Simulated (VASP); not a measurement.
# SnSe2 (P-3m1) in VASP: single point with PBE

Aim: the single point of SnSe2 with PBE.

Program: VASP 6.6.1. These are calculated values, not measurements. Logs are shortened: lines on timing, memory, paths and dates and some standing lists are left out, and cuts for length are marked.

### 1 The cell of the first run

Symmetry: P-3m1, No. 164, trigonal system. Conventional cell: a = 3.830 Å, b = 3.830 Å, c = 6.120 Å, α = 90.00°, β = 90.00°, γ = 120.00°. Sn (site symmetry -3m) has 6 Se at 2.73 Å within 3.6 Å. Within 3.9 Å of Se (site symmetry 3m) lie 3 Sn at 2.73 Å and 12 Se at 3.67 to 3.89 Å.

### 2 Single point, PBE

File INCAR:

```
SYSTEM = SnSe2
PREC = Accurate
ENCUT = 500
EDIFF = 1E-6
ISMEAR = 0
SIGMA = 0.02
LREAL = .FALSE.
LASPH = .TRUE.
NELM = 120
ALGO = Normal
ISIF = 2
LWAVE = .FALSE.
LCHARG = .FALSE.
GGA = PE
NBANDS = 20
GGA_COMPAT = .FALSE.
```

File KPOINTS:

```
regular mesh
0
G
  9 9 6
  0 0 0
```

File POSCAR:

```
SnSe2
1.0
    3.8300000020      0.0000000000      0.0000000000
   -1.9150000010      3.3168772982      0.0000000000
    0.0000000000      0.0000000000      6.1200000000
Sn Se
1 2
Direct
    0.0000000000      0.0000000000      0.0000000000
    0.3333333333      0.6666666667      0.2611765634
    0.6666666667      0.3333333333      0.7388234366
```

Potentials or basis: VASP PAW PBE potentials, release 64 (Sn_d, Se).

Run with:

```
cat potpaw_PBE.64/Sn_d/POTCAR potpaw_PBE.64/Se/POTCAR > POTCAR
mpirun -np 1 vasp_std > vasp.out
```

OUTCAR:

```text
SYSTEM = SnSe2
   PREC = Accurate
   ENCUT = 500
   EDIFF = 1E-6
   ISMEAR = 0
   LREAL = .FALSE.
   LASPH = .TRUE.
   NELM = 120
   ISIF = 2
   GGA = PE

 ion  position               nearest neighbor table
   1  0.000  0.000  0.000-   2 2.73   3 2.73   2 2.73   3 2.73   3 2.73   2 2.73
   2  0.333  0.667  0.261-   1 2.73   1 2.73   1 2.73
   3  0.667  0.333  0.739-   1 2.73   1 2.73   1 2.73

  LATTYP: Found a hexagonal cell.
 ALAT       =     3.8300000020
 C/A-ratio  =     1.5979112263

  Lattice vectors:

 A1 = (   3.8300000020,   0.0000000000,   0.0000000000)
 A2 = (  -1.9150000010,   3.3168772982,   0.0000000000)
 A3 = (   0.0000000000,   0.0000000000,   6.1200000000)

Analysis of symmetry for initial positions (statically):
=====================================================================
 Subroutine PRICEL returns:
 Original cell was already a primitive cell.

 Routine SETGRP: Setting up the symmetry group for a
 hexagonal supercell.

 Subroutine GETGRP returns: Found 12 space group operations
 (whereof 12 operations were pure point group operations)
 out of a pool of 24 trial point group operations.

The static configuration has the point symmetry D_3d.

Analysis of symmetry for dynamics (positions and initial velocities):
=====================================================================
 Subroutine PRICEL returns:
 Original cell was already a primitive cell.

 Routine SETGRP: Setting up the symmetry group for a
 hexagonal supercell.

 Subroutine GETGRP returns: Found 12 space group operations
 (whereof 12 operations were pure point group operations)
 out of a pool of 24 trial point group operations.

The dynamic configuration has the point symmetry D_3d.

 Subroutine INISYM returns: Found 12 space group operations
 (whereof 12 operations are pure point group operations),
 and found     1 'primitive' translations

----------------------------------------------------------------------------------------

                                     Primitive cell

  volume of cell :      77.7463

  direct lattice vectors                    reciprocal lattice vectors
     3.830000002  0.000000000  0.000000000     0.261096606  0.150744196  0.000000000
    -1.915000001  3.316877298  0.000000000     0.000000000  0.301488391  0.000000000
     0.000000000  0.000000000  6.120000000     0.000000000  0.000000000  0.163398693

  length of vectors
     3.830000002  3.830000002  6.120000000     0.301488391  0.301488391  0.163398693

  position of ions in fractional coordinates (direct lattice)
     0.000000000  0.000000000  0.000000000
     0.333333333  0.666666667  0.261176563
     0.666666667  0.333333333  0.738823437

  ion indices of the primitive-cell ions
   primitive index   ion index
                 1           1
                 2           2
                 3           3

----------------------------------------------------------------------------------------

 KPOINTS: regular mesh

Automatic generation of k-mesh.
 Grid dimensions read from file:
 generate k-points for:    9    9    6

 Generating k-lattice:

  Cartesian coordinates                     Fractional coordinates (reciprocal lattice)
     0.029010734  0.016749355  0.000000000     0.111111111  0.000000000  0.000000000
     0.000000000  0.033498710  0.000000000     0.000000000  0.111111111  0.000000000
     0.000000000  0.000000000  0.027233115     0.000000000  0.000000000  0.166666667

  Length of vectors
     0.033498710  0.033498710  0.027233115

  Shift w.r.t. Gamma in fractional coordinates (k-lattice)
     0.000000000  0.000000000  0.000000000

 Subroutine IBZKPT returns following result:
 ===========================================

 Found     62 irreducible k-points:

 Following reciprocal coordinates:
            Coordinates               Weight
  0.000000  0.000000  0.000000      1.000000
  0.111111  0.000000  0.000000      6.000000
  0.222222  0.000000  0.000000      6.000000
  0.333333 -0.000000  0.000000      6.000000
  0.444444  0.000000  0.000000      6.000000
  0.111111  0.111111  0.000000      6.000000
[... 16 lines left out ...]
  0.222222  0.111111  0.166667     12.000000
 -0.111111  0.333333  0.166667     12.000000
 [... further k-points ...]
   k-points           NKPTS =     62   k-points in BZ     NKDIM =     62   number of bands    NBANDS=     20
   number of dos      NEDOS =    301   number of ions     NIONS =      3
   total plane-waves  NPLWV =  37632
   dimension x,y,z NGX =    28 NGY =   28 NGZ =   48
   dimension x,y,z NGXF=    56 NGYF=   56 NGZF=   96
   ions per type =               1   2
   NGX,Y,Z   is equivalent  to a cutoff of  12.15, 12.15, 13.04 a.u.
   NGXF,Y,Z  is equivalent  to a cutoff of  24.31, 24.31, 26.08 a.u.
 SYSTEM =  SnSe2
   PREC   = accura    normal or accurate (medium, high low for compatibility)
   ISTART =      0    job   : 0-new  1-cont  2-samecut
   ICHARG =      2    charge: 1-file 2-atom 10-const
   ISPIN  =      1    spin polarized calculation?
   LNONCOLLINEAR =      F non collinear calculations
   LSORBIT =      F    spin-orbit coupling
   LASPH  =      T    aspherical Exc in radial PAW
   ENCUT  =  500.0 eV  36.75 Ry    6.06 a.u.   6.98  6.98 11.16*2*pi/ulx,y,z
   NELM   =    120;   NELMIN=  2; NELMDL= -5     # of ELM steps
   EDIFF  = 0.1E-05   stopping-criterion for ELM
   LREAL  =      F    real-space projection
   EDIFFG = 0.1E-04   stopping-criterion for IOM
   NSW    =      0    number of steps for IOM
   IBRION =     -1    ionic relax: 0-MD 1-quasi-New 2-CG
   NFREE  =      0    steps in history (QN), initial steepest desc. (CG)
   ISIF   =      2    stress and relaxation
   ISYM   =      2    0-nonsym 1-usesym 2-fastsym
   POTIM  = 0.5000    time-step for ionic-motion
   TEBEG  =    0.0;   TEEND  =   0.0 temperature during run
   PSTRESS=    0.0 pullay stress
   NELECT =      26.0000    total number of electrons
   NUPDOWN=      -1.0000    fix difference up-down
   EMIN   =  10.00;   EMAX   =-10.00  energy-range for DOS
   EFERMI =   0.00;   METHOD = LEGACY
   ISMEAR =     0;   SIGMA  =   0.02  broadening in eV -4-tet -1-fermi 0-gaus
   EFERMI_NEDOS =   21; number of points for ismear=-14 and -15
   IALGO  =     38    algorithm
   IMIX   =      4    mixing-type and parameters
     AMIX     =   0.40;   BMIX     =  1.00
     AMIX_MAG =   1.60;   BMIX_MAG =  1.00
  volume/ion in A,a.u.               =      25.92       174.89
  Fermi-wavevector in a.u.,A,eV,Ry     =   1.136334  2.147360 17.568597  1.291255
  Thomas-Fermi vector in A             =   2.273039
   LORBIT       =      0    0 simple, 1 ext, 2 COOP (PROOUT), +10 PAW based schemes
   GGA     = PE    functional components
   LHFCALC =     F    Hartree Fock is set to
   AEXX    =    0.0000 exact exchange contribution
   IVDW    =     0    specifies the selected vdW correction
   LEPSILON=     F    determine dielectric tensor
   LRPA    =     F    only Hartree local field effects (RPA)
 non-spin polarized calculation
 Gauss-broadening in eV      SIGMA  =   0.02
  energy-cutoff  :      500.00
  volume of cell :       77.75
 maximum number of plane-waves:      1987
   NGX = 13   NGY = 13   NGZ = 23

 number of electron      26.0000011 magnetization

 Free energy of the ion-electron system (eV)
  ---------------------------------------------------
  ext. energy  EPLUGINS =         0.00000000
  ---------------------------------------------------
  free energy    TOTEN  =       -11.81925551 eV

  energy without entropy =      -11.81925551  energy(sigma->0) =      -11.81925551

 E-fermi :   4.2928     XC(G=0):  -9.4843

 val. band max:        4.1719367066   @ k =   0.1111   0.1111   0.0000
 cond. band min:       4.6532058795   @ k =   0.0000   0.4444   0.3333
 fundamental gap:      0.4812691729
 Fermi energy:         4.2928035303

 k-point     1 :       0.0000    0.0000    0.0000
  band No.  band energies     occupation
      1     -17.1182      2.00000
      2     -17.1182      2.00000
      3     -17.0822      2.00000
      4     -17.0714      2.00000
      5     -17.0714      2.00000
      6      -9.6320      2.00000
[... 12 lines left out ...]
     19      13.1502      0.00000
     20      13.1502      0.00000

 k-point     2 :       0.1111    0.0000    0.0000
  band No.  band energies     occupation
      1     -17.1227      2.00000
      2     -17.1137      2.00000
      3     -17.0792      2.00000
      4     -17.0743      2.00000
      5     -17.0711      2.00000
      6      -9.5141      2.00000
[... 12 lines left out ...]
     19      12.4373      0.00000
     20      13.2568      0.00000

 k-point     3 :       0.2222    0.0000    0.0000
  band No.  band energies     occupation
      1     -17.1360      2.00000
      2     -17.1042      2.00000
      3     -17.0825      2.00000
      4     -17.0689      2.00000
      5     -17.0687      2.00000
      6      -9.1756      2.00000
[... 12 lines left out ...]
     19      12.2461      0.00000
     20      13.6192      0.00000

 k-point     4 :       0.3333   -0.0000    0.0000
  band No.  band energies     occupation
      1     -17.1527      2.00000
      2     -17.0978      2.00000
      3     -17.0894      2.00000
      4     -17.0613      2.00000
      5     -17.0579      2.00000
      6      -8.6769      2.00000
[... 12 lines left out ...]
     19      13.1466      0.00000
     20      14.1278      0.00000

 k-point     5 :       0.4444    0.0000    0.0000
  band No.  band energies     occupation
      1     -17.1641      2.00000
      2     -17.0961      2.00000
      3     -17.0935      2.00000
      4     -17.0540      2.00000
      5     -17.0506      2.00000
      6      -8.1865      2.00000
[... 12 lines left out ...]
     19      14.0446      0.00000
     20      14.8944      0.00000
[... 353 lines left out ...]
      6      -8.1585      2.00000
[... 12 lines left out ...]
     19      13.3532      0.00000
     20      14.8593      0.00000

 k-point    22 :       0.1111    0.1111    0.1667
  band No.  band energies     occupation
      1     -17.1301      2.00000
      2     -17.1086      2.00000
      3     -17.0788      2.00000
      4     -17.0748      2.00000
      5     -17.0682      2.00000
      6      -9.2381      2.00000
[... 12 lines left out ...]
     19      12.0937      0.00000
     20      12.9051      0.00000

 k-point    23 :       0.2222    0.1111    0.1667
  band No.  band energies     occupation
      1     -17.1428      2.00000
      2     -17.1036      2.00000
      3     -17.0844      2.00000
      4     -17.0702      2.00000
      5     -17.0587      2.00000
      6      -8.8194      2.00000
[... 12 lines left out ...]
     19      12.1089      0.00000
     20      13.7501      0.00000

 k-point    24 :      -0.1111    0.3333    0.1667
  band No.  band energies     occupation
      1     -17.1428      2.00000
      2     -17.1036      2.00000
      3     -17.0844      2.00000
      4     -17.0701      2.00000
      5     -17.0587      2.00000
      6      -8.8194      2.00000
[... 12 lines left out ...]
     19      11.5591      0.00000
     20      13.5663      0.00000

 [... further k-points ...]

------------------------ aborting loop because EDIFF is reached ----------------------------------------

  FORCE on cell =-STRESS in cart. coord.  units (eV):
  Direction    XX          YY          ZZ          XY          YZ          ZX
  --------------------------------------------------------------------------------------
  -------------------------------------------------------------------------------------
  Total        1.1761555      1.1761555      0.9748479      0.0000000      0.0000000     -0.0000000
  in kB       24.2379400     24.2379400     20.0894410      0.0000000      0.0000000     -0.0000000
  external PRESSURE =      22.8551070 kB  Pullay stress =       0.0000000 kB

 VOLUME and BASIS-vectors are now :
 -----------------------------------------------------------------------------
  energy-cutoff  :      500.00
  volume of cell :       77.75
      direct lattice vectors                 reciprocal lattice vectors
     3.830000002  0.000000000  0.000000000     0.261096606  0.150744196  0.000000000
    -1.915000001  3.316877298  0.000000000     0.000000000  0.301488391  0.000000000
     0.000000000  0.000000000  6.120000000     0.000000000  0.000000000  0.163398693

 POSITION                                       TOTAL-FORCE (eV/Angst)
 -----------------------------------------------------------------------------------
      0.00000      0.00000      0.00000        -0.000000      0.000000      0.000000
     -0.00000      2.21125      1.59840        -0.000000      0.000000      0.013137
      1.91500      1.10563      4.52160         0.000000      0.000000     -0.013137
 -----------------------------------------------------------------------------------
    total drift:                               -0.000000      0.000000      0.000000

  FREE ENERGIE OF THE ION-ELECTRON SYSTEM (eV)
  ---------------------------------------------------
  free  energy   TOTEN  =       -11.8192555126 eV

  energy  without entropy=      -11.8192555126  energy(sigma->0) =      -11.81925551
```

It took 52 s on 1 thread of Intel Xeon 8481C, shared host; peak memory 0.24 GiB.

Results:

| Property | Result |
| --- | --- |
| Free energy | -11.8193 eV |
| Pressure | 2.3 GPa |
| Largest force | 0.013 eV/Å |
| Band gap on the k mesh | 0.48 eV (least direct gap 0.98 eV) |

Forces on the atoms (eV/Å):
```
Sn   0.000  0.000  0.000
Se   0.000  0.000  0.013
Se   0.000  0.000 -0.013
```

Stress tensor (GPa, compression positive):
```
2.42 0.00 0.00
0.00 2.42 0.00
0.00 0.00 2.01
```

Levels at points of the mesh, in eV from the valence-band top:
```csv
k point,band 11,band 12,band 13,band 14,band 15,band 16
"(0.00, 0.00, 0.00)",-0.38,-0.38,-0.12,0.86,3.05,4.60
"(0.00, 0.00, 0.50)",-0.72,-0.17,-0.17,2.47,2.92,4.28
```

Caveat: semilocal functionals underestimate gaps, and a narrow one can read as zero; spin-orbit coupling is left out, which moves the levels of the heavy elements; this functional lacks dispersion, which binds layers or chains, so the pressure and a relaxed spacing across them are unreliable. A k mesh can miss the band edges.
